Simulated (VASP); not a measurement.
# RbTlS (P4/mmm) in VASP: notebook

The runs below take RbTlS through single point, with PBE.

Program: VASP 6.6.1. These are calculated values, not measurements. Logs are shortened: lines on timing, memory, paths and dates and some standing lists are left out, and cuts for length are marked.

**1. The cell of the first run**

It takes space group P4/mmm (No. 123, tetragonal). The conventional cell has a = 4.446 Å, b = 4.446 Å, c = 6.662 Å, α = 90.00°, β = 90.00°, γ = 90.00°. Rb (site symmetry 4/mmm) has 4 S at 3.14 Å and 2 Tl at 3.33 Å within 4.1 Å. Within 4.6 Å of Tl (site symmetry 4/mmm) lie 2 Rb at 3.33 Å and 4 Tl at 4.45 Å and 8 S at 4.58 Å. Within 4.1 Å of S (site symmetry 4/mmm) lie 4 Rb at 3.14 Å.

The cell was generated, and may not be a known phase.

**2. Single point, PBE**

INCAR reads:

```
PREC = Accurate
ENCUT = 500
EDIFF = 1E-6
ISMEAR = 0
SIGMA = 0.15
LREAL = False
LASPH = True
NELM = 120
ALGO = Normal
ISIF = 2
LWAVE = False
LCHARG = False
GGA = PE
NBANDS = 21
GGA_COMPAT = False
```

KPOINTS reads:

```
Automatic mesh
0
Gamma
  4 4 3
```

POSCAR reads:

```
RbTlS
1.0
    4.4455860998      0.0000000000      0.0000000000
    0.0000000000      4.4455860998      0.0000000000
    0.0000000000      0.0000000000      6.6620282604
Rb Tl S
1 1 1
Direct
    0.0000000000      0.0000000000      0.0000000000
    0.0000000000      0.0000000000      0.5000000000
    0.5000000000      0.5000000000      0.0000000000
```

Potentials or basis: VASP PAW PBE potentials, release 64 (Rb_sv, Tl_d, S).

Started as:

```
> cat potpaw_PBE.64/Rb_sv/POTCAR potpaw_PBE.64/Tl_d/POTCAR potpaw_PBE.64/S/POTCAR > POTCAR
> mpirun -np 1 vasp_std > vasp.out
```

OUTCAR:

```text
PREC = Accurate
   ENCUT = 500
   EDIFF = 1E-6
   ISMEAR = 0
   LREAL = False
   LASPH = True
   NELM = 120
   ISIF = 2
   GGA = PE

 ion  position               nearest neighbor table
   1  0.000  0.000  0.000-   3 3.14   3 3.14   3 3.14   3 3.14   2 3.33   2 3.33
   2  0.000  0.000  0.500-   1 3.33   1 3.33
   3  0.500  0.500  0.000-   1 3.14   1 3.14   1 3.14   1 3.14

  LATTYP: Found a simple tetragonal cell.
 ALAT       =     4.4455860998
 C/A-ratio  =     1.4985714169

  Lattice vectors:

 A1 = (   4.4455860998,   0.0000000000,   0.0000000000)
 A2 = (   0.0000000000,   4.4455860998,   0.0000000000)
 A3 = (   0.0000000000,   0.0000000000,   6.6620282604)

Analysis of symmetry for initial positions (statically):
=====================================================================
 Subroutine PRICEL returns:
 Original cell was already a primitive cell.

 Routine SETGRP: Setting up the symmetry group for a
 simple tetragonal supercell.

 Subroutine GETGRP returns: Found 16 space group operations
 (whereof 16 operations were pure point group operations)
 out of a pool of 16 trial point group operations.

The static configuration has the point symmetry D_4h.

Analysis of symmetry for dynamics (positions and initial velocities):
=====================================================================
 Subroutine PRICEL returns:
 Original cell was already a primitive cell.

 Routine SETGRP: Setting up the symmetry group for a
 simple tetragonal supercell.

 Subroutine GETGRP returns: Found 16 space group operations
 (whereof 16 operations were pure point group operations)
 out of a pool of 16 trial point group operations.

The dynamic configuration has the point symmetry D_4h.

 Subroutine INISYM returns: Found 16 space group operations
 (whereof 16 operations are pure point group operations),
 and found     1 'primitive' translations

----------------------------------------------------------------------------------------

                                     Primitive cell

  volume of cell :     131.6632

  direct lattice vectors                    reciprocal lattice vectors
     4.445586100  0.000000000  0.000000000     0.224942219  0.000000000  0.000000000
     0.000000000  4.445586100  0.000000000     0.000000000  0.224942219  0.000000000
[... 70 lines left out ...]
   LSORBIT =      F    spin-orbit coupling
   LASPH  =      T    aspherical Exc in radial PAW
   ENCUT  =  500.0 eV  36.75 Ry    6.06 a.u.   8.11  8.11 12.15*2*pi/ulx,y,z
   NELM   =    120;   NELMIN=  2; NELMDL= -5     # of ELM steps
   EDIFF  = 0.1E-05   stopping-criterion for ELM
   LREAL  =      F    real-space projection
   EDIFFG = 0.1E-04   stopping-criterion for IOM
   NSW    =      0    number of steps for IOM
   IBRION =     -1    ionic relax: 0-MD 1-quasi-New 2-CG
   NFREE  =      0    steps in history (QN), initial steepest desc. (CG)
   ISIF   =      2    stress and relaxation
   ISYM   =      2    0-nonsym 1-usesym 2-fastsym
   POTIM  = 0.5000    time-step for ionic-motion
   TEBEG  =    0.0;   TEEND  =   0.0 temperature during run
   PSTRESS=    0.0 pullay stress
   NELECT =      28.0000    total number of electrons
   NUPDOWN=      -1.0000    fix difference up-down
   EMIN   =  10.00;   EMAX   =-10.00  energy-range for DOS
   EFERMI =   0.00;   METHOD = LEGACY
   ISMEAR =     0;   SIGMA  =   0.15  broadening in eV -4-tet -1-fermi 0-gaus
   EFERMI_NEDOS =   21; number of points for ismear=-14 and -15
   IALGO  =     38    algorithm
   IMIX   =      4    mixing-type and parameters
     AMIX     =   0.40;   BMIX     =  1.00
     AMIX_MAG =   1.60;   BMIX_MAG =  1.00
  volume/ion in A,a.u.               =      43.89       296.17
  Fermi-wavevector in a.u.,A,eV,Ry     =   0.977176  1.846594 12.991828  0.954872
  Thomas-Fermi vector in A             =   2.107853
   LORBIT       =      0    0 simple, 1 ext, 2 COOP (PROOUT), +10 PAW based schemes
   GGA     = PE    functional components
   LHFCALC =     F    Hartree Fock is set to
   AEXX    =    0.0000 exact exchange contribution
   IVDW    =     0    specifies the selected vdW correction
   LEPSILON=     F    determine dielectric tensor
   LRPA    =     F    only Hartree local field effects (RPA)
 non-spin polarized calculation
 Gauss-broadening in eV      SIGMA  =   0.15
  energy-cutoff  :      500.00
  volume of cell :      131.66
 maximum number of plane-waves:      3372
   NGX = 17   NGY = 17   NGZ = 25

 number of electron      28.0000002 magnetization

 Free energy of the ion-electron system (eV)
  ---------------------------------------------------
  ext. energy  EPLUGINS =         0.00000000
  ---------------------------------------------------
  free energy    TOTEN  =        -7.13377564 eV

  energy without entropy =       -7.11701315  energy(sigma->0) =       -7.12539440

 E-fermi :   0.9470     XC(G=0):  -7.2390

 val. band max:        0.9443324900   @ k =   0.0000   0.0000   0.3333
 cond. band min:       1.0408289050   @ k =   0.5000   0.2500   0.0000
 fundamental gap:      0.0964964150
 Fermi energy:         0.9469599414

 k-point     1 :       0.0000    0.0000    0.0000
  band No.  band energies     occupation
      1     -25.0796      2.00000
      2     -11.8334      2.00000
      3     -11.7498      2.00000
      4     -11.7498      2.00000
      5     -11.7251      2.00000
      6     -11.6637      2.00000
[... 277 lines left out ...]
     20       6.2994      0.00000
     21       8.7683      0.00000

------------------------ aborting loop because EDIFF is reached ----------------------------------------

  FORCE on cell =-STRESS in cart. coord.  units (eV):
  Direction    XX          YY          ZZ          XY          YZ          ZX
  --------------------------------------------------------------------------------------
  -------------------------------------------------------------------------------------
  Total        0.1302832      0.1302832      0.4546115      0.0000000      0.0000000      0.0000000
  in kB        1.5853839      1.5853839      5.5320552      0.0000000      0.0000000      0.0000000
  external PRESSURE =       2.9009410 kB  Pullay stress =       0.0000000 kB

 VOLUME and BASIS-vectors are now :
 -----------------------------------------------------------------------------
  energy-cutoff  :      500.00
  volume of cell :      131.66
      direct lattice vectors                 reciprocal lattice vectors
     4.445586100  0.000000000  0.000000000     0.224942219  0.000000000  0.000000000
     0.000000000  4.445586100  0.000000000     0.000000000  0.224942219  0.000000000
     0.000000000  0.000000000  6.662028260     0.000000000  0.000000000  0.150104437

 POSITION                                       TOTAL-FORCE (eV/Angst)
 -----------------------------------------------------------------------------------
      0.00000      0.00000      0.00000         0.000000      0.000000      0.000000
      0.00000      0.00000      3.33101         0.000000      0.000000      0.000000
      2.22279      2.22279      0.00000         0.000000      0.000000      0.000000
 -----------------------------------------------------------------------------------
    total drift:                                0.000000     -0.000000     -0.000000

  FREE ENERGIE OF THE ION-ELECTRON SYSTEM (eV)
  ---------------------------------------------------
  free  energy   TOTEN  =        -7.1337756393 eV

  energy  without entropy=       -7.1170131542  energy(sigma->0) =       -7.12539440
```

Run time: 36 s. Hardware: 1 thread of Intel Xeon 8481C, shared host; peak memory 0.23 GiB.

What came out:

- Free energy: -7.1338 eV
- Pressure: 0.3 GPa
- Band gap on the k mesh: zero (bands 14 and 15 overlap by 0.44 eV)

Stress tensor (GPa, compression positive):
```
0.16 0.00 0.00
0.00 0.16 0.00
0.00 0.00 0.55
```

Caveat: spin-orbit coupling is left out, which moves the levels of the heavy elements.

**3. Single point, PBE**

This run uses another cell than the first one, of 44.21 Å³/atom.

INCAR reads:

```
SYSTEM = RbTlS
  PREC = Accurate
  ENCUT = 500
  EDIFF = 1E-6
  ISMEAR = 0
  SIGMA = 0.15
  LREAL = .FALSE.
  LASPH = .TRUE.
  NELM = 120
  ALGO = Normal
  ISIF = 2
  LWAVE = .FALSE.
  LCHARG = .FALSE.
  GGA = PE
  NBANDS = 21
  GGA_COMPAT = .FALSE.
```

KPOINTS reads:

```
Automatic mesh
0
G
  4 4 2
  0 0 0
```

POSCAR reads:

```
RbTlS
1.0
    4.4172177891      0.0000000000      0.0000000000
    0.0000000000      4.4172177891      0.0000000000
    0.0000000000      0.0000000000      6.7976832202
Rb Tl S
1 1 1
Direct
    0.5000000000      0.5000000000      0.0000000000
    0.5000000000      0.5000000000      0.5000000000
    0.0000000000      0.0000000000      0.0000000000
```

Potentials or basis: VASP PAW PBE potentials, release 64 (Rb_sv, Tl_d, S).

Started as:

```
> cat potpaw_PBE.64/Rb_sv/POTCAR potpaw_PBE.64/Tl_d/POTCAR potpaw_PBE.64/S/POTCAR > POTCAR
> mpirun -np 1 vasp_std > vasp.out
```

OUTCAR:

```text
SYSTEM = RbTlS
   PREC = Accurate
   ENCUT = 500
   EDIFF = 1E-6
   ISMEAR = 0
   LREAL = .FALSE.
   LASPH = .TRUE.
   NELM = 120
   ISIF = 2
   GGA = PE

 ion  position               nearest neighbor table
   1  0.500  0.500  0.000-   3 3.12   3 3.12   3 3.12   3 3.12   2 3.40   2 3.40
   2  0.500  0.500  0.500-   1 3.40   1 3.40
   3  0.000  0.000  0.000-   1 3.12   1 3.12   1 3.12   1 3.12

  LATTYP: Found a simple tetragonal cell.
 ALAT       =     4.4172177891
 C/A-ratio  =     1.5389060591

  Lattice vectors:

 A1 = (   4.4172177891,   0.0000000000,   0.0000000000)
 A2 = (   0.0000000000,   4.4172177891,   0.0000000000)
 A3 = (   0.0000000000,   0.0000000000,   6.7976832202)

Analysis of symmetry for initial positions (statically):
=====================================================================
 Subroutine PRICEL returns:
 Original cell was already a primitive cell.

 Routine SETGRP: Setting up the symmetry group for a
 simple tetragonal supercell.

 Subroutine GETGRP returns: Found 16 space group operations
 (whereof 16 operations were pure point group operations)
 out of a pool of 16 trial point group operations.

The static configuration has the point symmetry D_4h.

Analysis of symmetry for dynamics (positions and initial velocities):
=====================================================================
 Subroutine PRICEL returns:
 Original cell was already a primitive cell.

 Routine SETGRP: Setting up the symmetry group for a
 simple tetragonal supercell.

 Subroutine GETGRP returns: Found 16 space group operations
 (whereof 16 operations were pure point group operations)
 out of a pool of 16 trial point group operations.

The dynamic configuration has the point symmetry D_4h.

 Subroutine INISYM returns: Found 16 space group operations
 (whereof 16 operations are pure point group operations),
[... 99 lines left out ...]
   EFERMI =   0.00;   METHOD = LEGACY
   ISMEAR =     0;   SIGMA  =   0.15  broadening in eV -4-tet -1-fermi 0-gaus
   EFERMI_NEDOS =   21; number of points for ismear=-14 and -15
   IALGO  =     38    algorithm
   IMIX   =      4    mixing-type and parameters
     AMIX     =   0.40;   BMIX     =  1.00
     AMIX_MAG =   1.60;   BMIX_MAG =  1.00
  volume/ion in A,a.u.               =      44.21       298.36
  Fermi-wavevector in a.u.,A,eV,Ry     =   0.974783  1.842073 12.928284  0.950202
  Thomas-Fermi vector in A             =   2.105270
   LORBIT       =      0    0 simple, 1 ext, 2 COOP (PROOUT), +10 PAW based schemes
   GGA     = PE    functional components
   LHFCALC =     F    Hartree Fock is set to
   AEXX    =    0.0000 exact exchange contribution
   IVDW    =     0    specifies the selected vdW correction
   LEPSILON=     F    determine dielectric tensor
   LRPA    =     F    only Hartree local field effects (RPA)
 non-spin polarized calculation
 Gauss-broadening in eV      SIGMA  =   0.15
  energy-cutoff  :      500.00
  volume of cell :      132.64
 maximum number of plane-waves:      3400
   NGX = 17   NGY = 17   NGZ = 25

 number of electron      27.9999989 magnetization

 Free energy of the ion-electron system (eV)
  ---------------------------------------------------
  ext. energy  EPLUGINS =         0.00000000
  ---------------------------------------------------
  free energy    TOTEN  =        -7.12957526 eV

  energy without entropy =       -7.10802886  energy(sigma->0) =       -7.11880206

 E-fermi :   0.8389     XC(G=0):  -7.2095

 val. band max:        0.6187966595   @ k =   0.2500   0.2500   0.5000
 cond. band min:       0.8862394051   @ k =   0.0000   0.0000   0.0000
 fundamental gap:      0.2674427455
 Fermi energy:         0.8388623723

 k-point     1 :       0.0000    0.0000    0.0000
  band No.  band energies     occupation
      1     -25.0425      2.00000
      2     -11.8248      2.00000
      3     -11.7463      2.00000
      4     -11.7463      2.00000
      5     -11.7348      2.00000
      6     -11.6700      2.00000
[... 277 lines left out ...]
     20       6.9434      0.00000
     21       7.7793      0.00000

------------------------ aborting loop because EDIFF is reached ----------------------------------------

  FORCE on cell =-STRESS in cart. coord.  units (eV):
  Direction    XX          YY          ZZ          XY          YZ          ZX
  --------------------------------------------------------------------------------------
  -------------------------------------------------------------------------------------
  Total        0.3664319      0.3664319      0.1959741      0.0000000      0.0000000      0.0000000
  in kB        4.4263454      4.4263454      2.3672854      0.0000000      0.0000000      0.0000000
  external PRESSURE =       3.7399921 kB  Pullay stress =       0.0000000 kB

 VOLUME and BASIS-vectors are now :
 -----------------------------------------------------------------------------
  energy-cutoff  :      500.00
  volume of cell :      132.64
      direct lattice vectors                 reciprocal lattice vectors
     4.417217789  0.000000000  0.000000000     0.226386845  0.000000000  0.000000000
     0.000000000  4.417217789  0.000000000     0.000000000  0.226386845  0.000000000
     0.000000000  0.000000000  6.797683220     0.000000000  0.000000000  0.147108944

 POSITION                                       TOTAL-FORCE (eV/Angst)
 -----------------------------------------------------------------------------------
      2.20861      2.20861      0.00000         0.000000      0.000000      0.000000
      2.20861      2.20861      3.39884         0.000000      0.000000      0.000000
      0.00000      0.00000      0.00000         0.000000      0.000000      0.000000
 -----------------------------------------------------------------------------------
    total drift:                                0.000000     -0.000000     -0.000000

  FREE ENERGIE OF THE ION-ELECTRON SYSTEM (eV)
  ---------------------------------------------------
  free  energy   TOTEN  =        -7.1295752626 eV

  energy  without entropy=       -7.1080288621  energy(sigma->0) =       -7.11880206
```

Run time: 37 s. Hardware: 1 thread of Intel Xeon 8481C, shared host; peak memory 0.24 GiB.

What came out:

- Free energy: -7.1296 eV
- Pressure: 0.4 GPa
- Band gap on the k mesh: zero (bands 14 and 15 overlap by 0.47 eV)

Stress tensor (GPa, compression positive):
```
0.44 0.00 0.00
0.00 0.44 0.00
0.00 0.00 0.24
```

Caveat: the k points lie up to 0.46 Å⁻¹ apart; spin-orbit coupling is left out, which moves the levels of the heavy elements.

**4. Single point, PBE**

This run uses another cell than the first one, of 41.32 Å³/atom.

INCAR reads:

```
SYSTEM = RbTlS
PREC     = Accurate       ! precision mode
ENCUT    = 500            ! plane-wave cutoff, eV
EDIFF    = 1E-6           ! SCF threshold, eV
ISMEAR   = 0              ! smearing method
SIGMA    = 0.15           ! smearing width, eV
LREAL    = .FALSE.        ! projectors in reciprocal space
LASPH    = .TRUE.         ! aspherical terms in the spheres
NELM     = 120            ! most SCF steps
ALGO     = Normal         ! electronic algorithm
ISIF     = 2              ! what is computed and relaxed
LWAVE    = .FALSE.        ! write WAVECAR
LCHARG   = .TRUE.         ! write CHGCAR
GGA      = PE             ! functional
LELF     = .TRUE.         ! ELF
LVHAR    = .TRUE.       
NBANDS   = 21             ! bands
GGA_COMPAT= .FALSE.
```

KPOINTS is that of step 3.

POSCAR reads:

```
RbTlS
1.0
    4.2742024058      0.0000000000      0.0000000000
    0.0000000000      4.2742024058      0.0000000000
    0.0000000000      0.0000000000      6.7857172765
Rb Tl S
1 1 1
Direct
    0.0000000000      0.0000000000      0.5000000000
    0.0000000000      0.0000000000      0.0000000000
    0.5000000000      0.5000000000      0.0000000000
```

Started as:

```
> cat potpaw_PBE.64/Rb_sv/POTCAR potpaw_PBE.64/Tl_d/POTCAR potpaw_PBE.64/S/POTCAR > POTCAR
> mpirun -np 1 vasp_std > vasp.out
```

Run time: 44 s. Hardware: 1 thread of Intel Xeon 8481C, shared host; peak memory 0.23 GiB.

It converged, with:

| Quantity | Value |
| --- | --- |
| Free energy | -7.8357 eV |
| Pressure | -0.3 GPa |
| Band gap on the k mesh | zero (bands 14 and 15 overlap by 0.84 eV) |

Stress tensor (GPa, compression positive):
```
 0.01  0.00  0.00
 0.00  0.01  0.00
 0.00  0.00 -0.79
```

Levels at points of the mesh, in eV from the Fermi level:
| k point | band 10 | band 11 | band 12 | band 13 | band 14 | band 15 | band 16 | band 17 | band 18 | band 19 |
| --- | --- | --- | --- | --- | --- | --- | --- | --- | --- | --- |
| (0.00, 0.00, 0.00) | -11.09 | -5.01 | -2.58 | -2.01 | -2.01 | -0.51 | 2.34 | 2.43 | 4.89 | 4.89 |
| (0.50, 0.00, 0.00) | -11.10 | -6.61 | -1.96 | -1.08 | 0.32 | 1.11 | 1.20 | 1.52 | 2.90 | 3.30 |
| (0.50, 0.50, 0.00) | -10.23 | -5.33 | -3.41 | -3.41 | -1.69 | 1.32 | 2.29 | 2.68 | 2.68 | 4.06 |
| (0.00, 0.00, 0.50) | -11.09 | -4.77 | -3.16 | -2.03 | -2.03 | 0.36 | 1.42 | 2.49 | 3.88 | 4.62 |
| (0.50, 0.00, 0.50) | -11.09 | -6.41 | -1.99 | -1.07 | -0.42 | 0.46 | 1.11 | 2.20 | 2.70 | 3.12 |
| (0.50, 0.50, 0.50) | -10.23 | -5.09 | -3.45 | -3.45 | -1.85 | 0.72 | 1.95 | 3.27 | 3.27 | 3.41 |

Caveat: the k points lie up to 0.46 Å⁻¹ apart, too coarse for converged energies and pressures of a metal; spin-orbit coupling is left out, which moves the levels of the heavy elements.

**5. The runs side by side**

```csv
cell,k mesh,gap on the mesh (eV),pressure (GPa)
"a = 4.446, b = 4.446, c = 6.662 Å, 3 atoms, atomic positions A",4 × 4 × 3,none,0.3
"a = 4.417, b = 4.417, c = 6.798 Å, 3 atoms, atomic positions A",4 × 4 × 2,none,0.4
"a = 4.274, b = 4.274, c = 6.786 Å, 3 atoms, atomic positions B",4 × 4 × 2,none,-0.3
```

Alike in all rows: task single point; level PBE; potentials or basis VASP PAW PBE potentials, release 64 (Rb_sv, Tl_d, S); no spin polarisation; cutoff (eV) 500; smearing gaussian 0.15 eV.

Caveats: some runs use coarse meshes; spin-orbit coupling is left out, which moves the levels of the heavy elements.

Total energies depend on the potentials used, so only differences within one code and one set of settings carry meaning.

The gap in the log of VASP goes by the Fermi energy; the results here count the filled bands.